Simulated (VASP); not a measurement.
Write the native input for VASP 6.6.1 that does the following.

```yaml
Task: single point
Functional: PBE
Potentials_or_basis: VASP PAW PBE potentials, release 64 (Sn_d, Pb_d, Se)
Cutoff: 520 eV
k_mesh: 6 × 6 × 6
Occupations: gaussian, width 0.01 eV
Spin: no spin polarisation
Dipole_correction: no
Further_INCAR_settings: ALGO = Normal; EDIFF = 1e-07; NBANDS = 50
```

The structure of SnPb3Se4 lies in POSCAR:

```
SnPb3Se4
1.0
    4.3816879238      2.5297687023      3.5890330980
   -4.3816879238      2.5297687023      3.5890330980
    0.0000000000     -5.0595374046      3.5890330980
Sn Pb Se
1 3 4
Direct
    0.9851808520      0.9851808520      0.9851808520
    0.9970185638      0.4970186615      0.4970186615
    0.4970186615      0.4970186615      0.9970185638
    0.4970186615      0.9970185638      0.4970186615
    0.5025404002      0.5025404002      0.5025404002
    0.5210128370      0.0017726873      0.0017726873
    0.0017726873      0.0017726873      0.5210128370
    0.0017726873      0.5210128370      0.0017726873
```

These files were run (other wordings do the same):

INCAR

```
SYSTEM = SnPb3Se4
PREC = Accurate
ENCUT = 520
EDIFF = 1E-7
ISMEAR = 0
SIGMA = 0.01
LREAL = .False.
LASPH = .True.
NELM = 60
ALGO = Normal
ISIF = 2
LWAVE = .False.
LCHARG = .False.
GGA = PE
NBANDS = 50
```

KPOINTS

```
regular mesh
0
Gamma
  6 6 6
  0 0 0
```

Potentials or basis: VASP PAW PBE potentials, release 64 (Sn_d, Pb_d, Se).

Command:

```bash
$ cat potpaw_PBE.64/Sn_d/POTCAR potpaw_PBE.64/Pb_d/POTCAR potpaw_PBE.64/Se/POTCAR > POTCAR
$ mpirun -np 1 vasp_std > vasp.out
```

It gave:

The pressure is 0.0 GPa. The largest force is 0.011 eV/Å. The band gap on the k mesh is 0.13 eV.

Caveat: spin-orbit coupling is left out, which moves the levels of the heavy elements.

It took 11 min on 1 thread of Intel Xeon 8259CL, on a shared host, peak memory 0.54 GiB.
